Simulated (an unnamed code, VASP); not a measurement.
## Co in VASP and in the unnamed code

Contents of INCAR:

```
SYSTEM = Co
ALGO = Normal
EDIFF = 1E-7
ENCUT = 520
GGA = PE
ISIF = 2
ISMEAR = 0
ISPIN = 2
ISYM = 0
LASPH = .TRUE.
LCHARG = .FALSE.
LDAU = .TRUE.
LDAUJ = 0
LDAUL = 2
LDAUPRINT = 1
LDAUTYPE = 2
LDAUU = 3.32
LMAXMIX = 4
LORBIT = 11
LREAL = .FALSE.
LWAVE = .FALSE.
MAGMOM = 2.04 2.04
NBANDS = 20
NELM = 150
PREC = Accurate
SIGMA = 0.05
```

The input KPOINTS:

```
k-points
0
G
  12 12 6
  0 0 0
```

File POSCAR:

```
Co
1.0
    0.0000000000      1.7945000000      1.7945000000
    1.7945000000      0.0000000000      1.7945000000
    3.5890000000      3.5890000000      0.0000000000
Co
2
Direct
    0.0000000000      0.0000000000      0.0000000000
    0.0000000000      0.0000000000      0.5000000000
```

Input for the unnamed code:

```yaml
crystal:
  lattice:
    - [0.0, 1.7945, 1.7945]
    - [1.7945, 0.0, 1.7945]
    - [3.589, 3.589, 0.0]
  atoms:
    - { symbol: Co, position: [0.0, 0.0, 0.0], spin: 3.0 }
    - { symbol: Co, position: [0.0, 0.0, 0.5], spin: 3.0 }
  symmetry: { detect: false, time_reversal: true }
magnetization:
  spin_polarized: true
hamiltonian:
  xc: pbe
  pseudopotentials: { kind: paw }
  hubbard:
    sites:
      - { site: 0, l: d, u_eff: 3.32, starting_ns: [{ spin: up, occupation_matrix: s0up }, { spin: down, occupation_matrix: s0down }] }
      - { site: 1, l: d, u_eff: 3.32, starting_ns: [{ spin: up, occupation_matrix: s1up }, { spin: down, occupation_matrix: s1down }] }
    occupation_matrices:
      s0up:
        matrix:
          - [0.999999, 0.0, 0.0, 0.0, 0.0]
          - [0.0, 0.999999, 0.0, 0.0, 0.0]
          - [0.0, 0.0, 0.999999, 0.0, 0.0]
          - [0.0, 0.0, 0.0, 0.999999, 0.0]
          - [0.0, 0.0, 0.0, 0.0, 0.999999]
      s0down:
        matrix:
          - [0.999999, 0.0, 0.0, 0.0, 0.0]
          - [0.0, 1.0e-06, 0.0, 0.0, 0.0]
          - [0.0, 0.0, 0.999999, 0.0, 0.0]
          - [0.0, 0.0, 0.0, 0.999999, 0.0]
          - [0.0, 0.0, 0.0, 0.0, 1.0e-06]
      s1up:
        matrix:
          - [0.999999, 0.0, 0.0, 0.0, 0.0]
          - [0.0, 0.999999, 0.0, 0.0, 0.0]
          - [0.0, 0.0, 0.999999, 0.0, 0.0]
          - [0.0, 0.0, 0.0, 0.999999, 0.0]
          - [0.0, 0.0, 0.0, 0.0, 0.999999]
      s1down:
        matrix:
          - [0.999999, 0.0, 0.0, 0.0, 0.0]
          - [0.0, 0.999999, 0.0, 0.0, 0.0]
          - [0.0, 0.0, 1.0e-06, 0.0, 0.0]
          - [0.0, 0.0, 0.0, 1.0e-06, 0.0]
          - [0.0, 0.0, 0.0, 0.0, 0.999999]
basis:
  ecutwfc: 420
kpoints:
  mp_grid: { grid: [12, 12, 6] }
scf:
  occupations: { method: gaussian, width: 0.05 }
  lower_state_search: "off"
  max_iter: 200
output:
  forces: true
  stress: true
```

Alike in both runs: task single point; functional PBE; k mesh 12 × 12 × 6; occupations gaussian, width 0.05 eV; collinear spin; Hubbard terms Co d U = 3.32 eV.

```csv
,VASP,unnamed code
version,VASP 6.6.1,unnamed code
potentials or method,"VASP PAW PBE potentials, release 64 (Co)","PAW, plane waves, scalar-relativistic"
plane-wave cutoff (eV),520,420
valence electrons in the cell,18,34
```

|  | VASP | unnamed code | unnamed code less VASP |
| --- | --- | --- | --- |
| pressure (GPa) | -4.6 | 8.4 | +13.04 |
| traceless stress, the component that is largest in VASP (GPa) | 0.00 | -0.17 | -0.170 |
| net moment per atom (μB) | 1.75 | 1.80 | +0.049 |
| size of the moment on the site where the two differ most (μB) | 1.83 | 1.85 | +0.028 |

Site moments also hang on the region over which each program counts them. The programs project onto different local orbitals, so the same U acts differently, and such runs can settle in different states. VASP's potentials hold 18 valence electrons a cell and the unnamed code's 34, so a difference there can come from the potentials and not from the codes. The unnamed code's warnings: filled band counts differ across k points, specified occupation not kept.
